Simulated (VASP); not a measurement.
# SnTe (I4/mmm) in VASP: settings compared

The runs below take SnTe through single point, with r2SCAN, PBE.

Everything below comes from runs of VASP 6.6.1. Logs are shortened: lines on timing, memory, paths and dates and some standing lists are left out, and cuts for length are marked.

**1. The cell of the first run**

The structure is tetragonal, space group I4/mmm (No. 139). Conventional cell: a = 4.262 Å, b = 4.262 Å, c = 6.422 Å, α = 90.00°, β = 90.00°, γ = 90.00°. Within 4.0 Å of Sn (site symmetry 4/mmm) lie 6 Te at 3.01 to 3.21 Å. Within 4.0 Å of Te (site symmetry 4/mmm) lie 6 Sn at 3.01 to 3.21 Å.

**2. Single point, r2SCAN (epitaxial xy strain -5.5%)**

Contents of POSCAR:

```
SnTe
1.0
    0.0000000000      3.0135979483      3.2110661155
    3.0135979483      0.0000000000      3.2110661155
    3.0135979483      3.0135979483      0.0000000000
Sn Te
1 1
Direct
    0.0000000000      0.0000000000      0.0000000000
    0.5000000000      0.5000000000      0.5000000000
```

Contents of INCAR.step1:

```
PREC     = Accurate       # precision mode
ENCUT    = 550            # plane-wave cutoff, eV
ISMEAR   = -1             # smearing method
SIGMA    = 0.02           # smearing width, eV
LREAL    = F              # projectors in reciprocal space
LASPH    = T              # aspherical terms in the spheres
NELM     = 120            # most SCF steps
NBANDS   = 17             # bands
GGA      = PE             # functional
ALGO     = Normal         # electronic algorithm
EDIFF    = 1E-5           # SCF threshold, eV
LWAVE    = T              # write WAVECAR
LCHARG   = F              # write CHGCAR
GGA_COMPAT= F
```

Contents of INCAR.step2:

```
PREC     = Accurate       # precision mode
ENCUT    = 550            # plane-wave cutoff, eV
EDIFF    = 1E-6           # SCF threshold, eV
ISMEAR   = -1             # smearing method
SIGMA    = 0.02           # smearing width, eV
LREAL    = F              # projectors in reciprocal space
LASPH    = T              # aspherical terms in the spheres
NELM     = 120            # most SCF steps
ALGO     = Normal         # electronic algorithm
ISIF     = 2              # what is computed and relaxed
LWAVE    = F              # write WAVECAR
LCHARG   = F              # write CHGCAR
METAGGA  = R2SCAN         # meta-GGA
LMIXTAU  = T            
NBANDS   = 17             # bands
ISTART   = 1            
GGA_COMPAT= F
```

Contents of KPOINTS:

```
Automatic mesh
0
Gamma
  8 8 8
```

Potentials or basis: VASP PAW PBE potentials, release 64 (Sn_d, Te).

Started as:

```bash
> cat potpaw_PBE.64/Sn_d/POTCAR potpaw_PBE.64/Te/POTCAR > POTCAR
> cp INCAR.step1 INCAR
> mpirun -np 1 vasp_std > vasp.out
> cp INCAR.step2 INCAR
> mpirun -np 1 vasp_std > vasp.out
```

OUTCAR:

```text
PREC = Accurate
   ENCUT = 550
   EDIFF = 1E-6
   ISMEAR = -1
   LREAL = F
   LASPH = T
   NELM = 120
   ISIF = 2
   METAGGA = R2SCAN
   ISTART = 1

 ion  position               nearest neighbor table
   1  0.000  0.000  0.000-   2 3.01   2 3.01   2 3.01   2 3.01   2 3.21   2 3.21
   2  0.500  0.500  0.500-   1 3.01   1 3.01   1 3.01   1 3.01   1 3.21   1 3.21

  LATTYP: Found a body centered tetragonal cell.
 ALAT       =     4.2618710900
 C/A-ratio  =     1.5068809205

  Lattice vectors:

 A1 = (  -3.0135979483,   0.0000000000,   3.2110661155)
 A2 = (   3.0135979483,   0.0000000000,   3.2110661155)
 A3 = (   0.0000000000,   3.0135979483,  -3.2110661155)

Analysis of symmetry for initial positions (statically):
=====================================================================
 Subroutine PRICEL returns:
 Original cell was already a primitive cell.

 Routine SETGRP: Setting up the symmetry group for a
 body centered tetragonal supercell.

 Subroutine GETGRP returns: Found 16 space group operations
 (whereof 16 operations were pure point group operations)
 out of a pool of 16 trial point group operations.

The static configuration has the point symmetry D_4h.

Analysis of symmetry for dynamics (positions and initial velocities):
=====================================================================
 Subroutine PRICEL returns:
 Original cell was already a primitive cell.

 Routine SETGRP: Setting up the symmetry group for a
 body centered tetragonal supercell.

 Subroutine GETGRP returns: Found 16 space group operations
 (whereof 16 operations were pure point group operations)
 out of a pool of 16 trial point group operations.

The dynamic configuration has the point symmetry D_4h.

 Subroutine INISYM returns: Found 16 space group operations
 (whereof 16 operations are pure point group operations),
 and found     1 'primitive' translations

----------------------------------------------------------------------------------------

                                     Primitive cell

  volume of cell :      58.3243

  direct lattice vectors                    reciprocal lattice vectors
     0.000000000  3.013597948  3.211066115    -0.165914634  0.165914634  0.155711524
     3.013597948  0.000000000  3.211066115     0.165914634 -0.165914634  0.155711524
     3.013597948  3.013597948  0.000000000     0.165914634  0.165914634 -0.155711524

  length of vectors
     4.403716407  4.403716407  4.261871090     0.281605061  0.281605061  0.281605061

  position of ions in fractional coordinates (direct lattice)
     0.000000000  0.000000000  0.000000000
     0.500000000  0.500000000  0.500000000

  ion indices of the primitive-cell ions
   primitive index   ion index
                 1           1
                 2           2

----------------------------------------------------------------------------------------

 KPOINTS: Automatic mesh

Automatic generation of k-mesh.
 Grid dimensions read from file:
 generate k-points for:    8    8    8

 Generating k-lattice:

  Cartesian coordinates                     Fractional coordinates (reciprocal lattice)
    -0.020739329  0.020739329  0.019463941     0.125000000 -0.000000000  0.000000000
     0.020739329 -0.020739329  0.019463941    -0.000000000  0.125000000  0.000000000
     0.020739329  0.020739329 -0.019463941     0.000000000  0.000000000  0.125000000

  Length of vectors
     0.035200633  0.035200633  0.035200633

  Shift w.r.t. Gamma in fractional coordinates (k-lattice)
     0.000000000  0.000000000  0.000000000

 Subroutine IBZKPT returns following result:
 ===========================================

 Found     59 irreducible k-points:

 Following reciprocal coordinates:
            Coordinates               Weight
  0.000000  0.000000  0.000000      1.000000
  0.125000  0.000000  0.000000      8.000000
  0.250000  0.000000  0.000000      8.000000
  0.375000  0.000000  0.000000      8.000000
  0.500000  0.000000  0.000000      4.000000
  0.125000  0.125000  0.000000      2.000000
[... 16 lines left out ...]
  0.250000  0.000000  0.125000     16.000000
  0.375000  0.000000  0.125000     16.000000
 [... further k-points ...]
   k-points           NKPTS =     59   k-points in BZ     NKDIM =     59   number of bands    NBANDS=     17
   number of dos      NEDOS =    301   number of ions     NIONS =      2
   total plane-waves  NPLWV =  46656
   dimension x,y,z NGX =    36 NGY =   36 NGZ =   36
   dimension x,y,z NGXF=    72 NGYF=   72 NGZF=   72
   ions per type =               1   1
   NGX,Y,Z   is equivalent  to a cutoff of  13.59, 13.59, 14.04 a.u.
   NGXF,Y,Z  is equivalent  to a cutoff of  27.18, 27.18, 28.09 a.u.
 SYSTEM =  unknown system
   PREC   = accura    normal or accurate (medium, high low for compatibility)
   ISTART =      1    job   : 0-new  1-cont  2-samecut
   ICHARG =      0    charge: 1-file 2-atom 10-const
   ISPIN  =      1    spin polarized calculation?
   LNONCOLLINEAR =      F non collinear calculations
   LSORBIT =      F    spin-orbit coupling
   LASPH  =      T    aspherical Exc in radial PAW
   ENCUT  =  550.0 eV  40.42 Ry    6.36 a.u.   8.42  8.42  8.15*2*pi/ulx,y,z
   NELM   =    120;   NELMIN=  2; NELMDL=  0     # of ELM steps
   EDIFF  = 0.1E-05   stopping-criterion for ELM
   LREAL  =      F    real-space projection
   EDIFFG = 0.1E-04   stopping-criterion for IOM
   NSW    =      0    number of steps for IOM
   IBRION =     -1    ionic relax: 0-MD 1-quasi-New 2-CG
   NFREE  =      0    steps in history (QN), initial steepest desc. (CG)
   ISIF   =      2    stress and relaxation
   ISYM   =      2    0-nonsym 1-usesym 2-fastsym
   POTIM  = 0.5000    time-step for ionic-motion
   TEBEG  =    0.0;   TEEND  =   0.0 temperature during run
   PSTRESS=    0.0 pullay stress
   NELECT =      20.0000    total number of electrons
   NUPDOWN=      -1.0000    fix difference up-down
   EMIN   =  10.00;   EMAX   =-10.00  energy-range for DOS
   EFERMI =   0.00;   METHOD = LEGACY
   ISMEAR =    -1;   SIGMA  =   0.02  broadening in eV -4-tet -1-fermi 0-gaus
   EFERMI_NEDOS =   21; number of points for ismear=-14 and -15
   IALGO  =     38    algorithm
   IMIX   =      4    mixing-type and parameters
     AMIX     =   0.40;   BMIX     =  1.00
     AMIX_MAG =   1.60;   BMIX_MAG =  1.00
  volume/ion in A,a.u.               =      29.16       196.80
  Fermi-wavevector in a.u.,A,eV,Ry     =   1.145869  2.165378 17.864656  1.313015
  Thomas-Fermi vector in A             =   2.282555
   LORBIT       =      0    0 simple, 1 ext, 2 COOP (PROOUT), +10 PAW based schemes
   METAGGA = R2SCAN    functional components
   LHFCALC =     F    Hartree Fock is set to
   AEXX    =    0.0000 exact exchange contribution
   IVDW    =     0    specifies the selected vdW correction
   LEPSILON=     F    determine dielectric tensor
   LRPA    =     F    only Hartree local field effects (RPA)
 non-spin polarized calculation
  energy-cutoff  :      550.00
  volume of cell :       58.32
 maximum number of plane-waves:      1745
 NGX is ok and might be reduce to    36

 number of electron      20.0000002 magnetization

 Free energy of the ion-electron system (eV)
  ---------------------------------------------------
  ext. energy  EPLUGINS =         0.00000000
  ---------------------------------------------------
  free energy    TOTEN  =       -50.50284541 eV

  energy without entropy =      -50.50259523  energy(sigma->0) =      -50.50272032

 E-fermi :   7.9890     XC(G=0): -10.4067

 val. band max:        7.9285531492   @ k =  -0.2500   0.1250   0.0000
 cond. band min:       8.0543275900   @ k =  -0.3750   0.1250   0.2500
 fundamental gap:      0.1257744408
 Fermi energy:         7.9889875617

 k-point     1 :       0.0000    0.0000    0.0000
  band No.  band energies     occupation
      1     -14.8708      2.00000
      2     -14.8590      2.00000
      3     -14.8492      2.00000
      4     -14.8492      2.00000
      5     -14.8405      2.00000
      6      -6.1576      2.00000
[... 9 lines left out ...]
     16      12.9438      0.00000
     17      14.2528      0.00000

 k-point     2 :       0.1250    0.0000    0.0000
  band No.  band energies     occupation
      1     -14.8712      2.00000
      2     -14.8607      2.00000
      3     -14.8489      2.00000
      4     -14.8481      2.00000
      5     -14.8391      2.00000
      6      -6.0036      2.00000
[... 9 lines left out ...]
     16      13.2631      0.00000
     17      15.2388      0.00000

 k-point     3 :       0.2500    0.0000    0.0000
  band No.  band energies     occupation
      1     -14.8725      2.00000
      2     -14.8651      2.00000
      3     -14.8482      2.00000
      4     -14.8453      2.00000
      5     -14.8354      2.00000
      6      -5.5657      2.00000
[... 9 lines left out ...]
     16      14.1494      0.00000
     17      17.2700      0.00000

 k-point     4 :       0.3750    0.0000    0.0000
  band No.  band energies     occupation
      1     -14.8743      2.00000
      2     -14.8697      2.00000
      3     -14.8476      2.00000
      4     -14.8423      2.00000
      5     -14.8313      2.00000
      6      -4.9605      2.00000
[... 9 lines left out ...]
     16      15.7121      0.00000
     17      18.8837      0.00000
[... 343 lines left out ...]
      1     -14.8702      2.00000
      2     -14.8625      2.00000
      3     -14.8501      2.00000
      4     -14.8476      2.00000
      5     -14.8375      2.00000
      6      -5.9392      2.00000
[... 9 lines left out ...]
     16      13.9728      0.00000
     17      14.5237      0.00000

 k-point    23 :       0.2500    0.0000    0.1250
  band No.  band energies     occupation
      1     -14.8717      2.00000
      2     -14.8656      2.00000
      3     -14.8502      2.00000
      4     -14.8454      2.00000
      5     -14.8338      2.00000
      6      -5.5828      2.00000
[... 9 lines left out ...]
     16      14.8964      0.00000
     17      15.7712      0.00000

 k-point    24 :       0.3750    0.0000    0.1250
  band No.  band energies     occupation
      1     -14.8747      2.00000
      2     -14.8690      2.00000
      3     -14.8491      2.00000
      4     -14.8430      2.00000
      5     -14.8298      2.00000
      6      -5.0160      2.00000
[... 9 lines left out ...]
     16      16.3346      0.00000
     17      17.7595      0.00000

 [... further k-points ...]

------------------------ aborting loop because EDIFF is reached ----------------------------------------

  FORCE on cell =-STRESS in cart. coord.  units (eV):
  Direction    XX          YY          ZZ          XY          YZ          ZX
  --------------------------------------------------------------------------------------
  -------------------------------------------------------------------------------------
  Total        3.5085217      3.5085217     -0.1650950      0.0000000      0.0000000      0.0000000
  in kB       96.3795485     96.3795485     -4.5351824      0.0000000      0.0000000      0.0000000
  external PRESSURE =      62.7413049 kB  Pullay stress =       0.0000000 kB

 VOLUME and BASIS-vectors are now :
 -----------------------------------------------------------------------------
  energy-cutoff  :      550.00
  volume of cell :       58.32
      direct lattice vectors                 reciprocal lattice vectors
     0.000000000  3.013597948  3.211066115    -0.165914634  0.165914634  0.155711524
     3.013597948  0.000000000  3.211066115     0.165914634 -0.165914634  0.155711524
     3.013597948  3.013597948  0.000000000     0.165914634  0.165914634 -0.155711524

 POSITION                                       TOTAL-FORCE (eV/Angst)
 -----------------------------------------------------------------------------------
      0.00000      0.00000      0.00000         0.000000     -0.000000      0.000000
      3.01360      3.01360      3.21107        -0.000000      0.000000      0.000000
 -----------------------------------------------------------------------------------
    total drift:                               -0.000000      0.000000      0.000000

  FREE ENERGIE OF THE ION-ELECTRON SYSTEM (eV)
  ---------------------------------------------------
  free  energy   TOTEN  =       -50.5028454068 eV

  energy  without entropy=      -50.5025952287  energy(sigma->0) =      -50.50272032
```

Run time: 4.8 min. Hardware: 1 thread of Intel Xeon 8481C, shared host; peak memory 0.25 GiB.

What came out:

```yaml
Free_energy: -50.5028 eV
Pressure: 6.3 GPa
Band_gap_on_the_k_mesh: 0.13 eV (least direct gap 0.45 eV)
```

Caveat: the cell differs from its parent crystal (epitaxial xy strain -5.5%); the stress differs along the axes, from -0 to 10 GPa; semilocal functionals underestimate gaps, and a narrow one can read as zero; the PAW data sets were made with another functional, which shifts forces and pressure a little; spin-orbit coupling is left out, which moves the levels of the heavy elements.

**3. Single point, PBE (epitaxial xy strain -5.5%)**

Contents of INCAR:

```
PREC = Accurate ; ENCUT = 500
EDIFF = 1E-6 ; ISMEAR = -1
SIGMA = 0.02 ; LREAL = F
LASPH = T ; NELM = 120
ALGO = Normal ; ISIF = 2
LWAVE = F ; LCHARG = F
GGA = PE ; NBANDS = 17
GGA_COMPAT = F
```

Contents of KPOINTS:

```
regular mesh
0
Gamma
  8 8 8
```

POSCAR is that of step 2.

Potentials or basis: VASP PAW PBE potentials, release 64 (Sn_d, Te).

Started as:

```bash
> cat potpaw_PBE.64/Sn_d/POTCAR potpaw_PBE.64/Te/POTCAR > POTCAR
> mpirun -np 1 vasp_std > vasp.out
```

It took 25 s on 1 thread of Intel Xeon 8481C, shared host; peak memory 0.21 GiB.

The run converged. Its results:

| Property | Result |
| --- | --- |
| Free energy | -7.3501 eV |
| Pressure | 7.0 GPa |
| Band gap on the k mesh | 0.12 eV (least direct gap 0.56 eV) |

Stress tensor (GPa, compression positive):
```
10.30  0.00  0.00
 0.00 10.30  0.00
 0.00  0.00  0.37
```

Levels at points of the mesh, in eV from the valence-band top:
| k point | band 8 | band 9 | band 10 | band 11 | band 12 | band 13 |
| --- | --- | --- | --- | --- | --- | --- |
| (0.00, 0.00, 0.00) | -2.60 | -2.60 | -1.92 | 2.46 | 4.04 | 4.04 |
| (0.50, 0.00, 0.00) | -2.14 | -1.91 | -0.26 | 0.32 | 0.35 | 0.37 |
| (0.50, 0.50, 0.00) | -6.04 | -4.02 | -4.02 | 1.98 | 5.47 | 5.47 |
| (0.50, 0.00, 0.50) | -6.18 | -4.56 | -3.81 | 1.82 | 4.32 | 6.08 |

Caveat: the cell differs from its parent crystal (epitaxial xy strain -5.5%); the stress differs along the axes, from 0 to 10 GPa; semilocal functionals underestimate gaps, and a narrow one can read as zero; spin-orbit coupling is left out, which moves the levels of the heavy elements. A k mesh can miss the band edges.
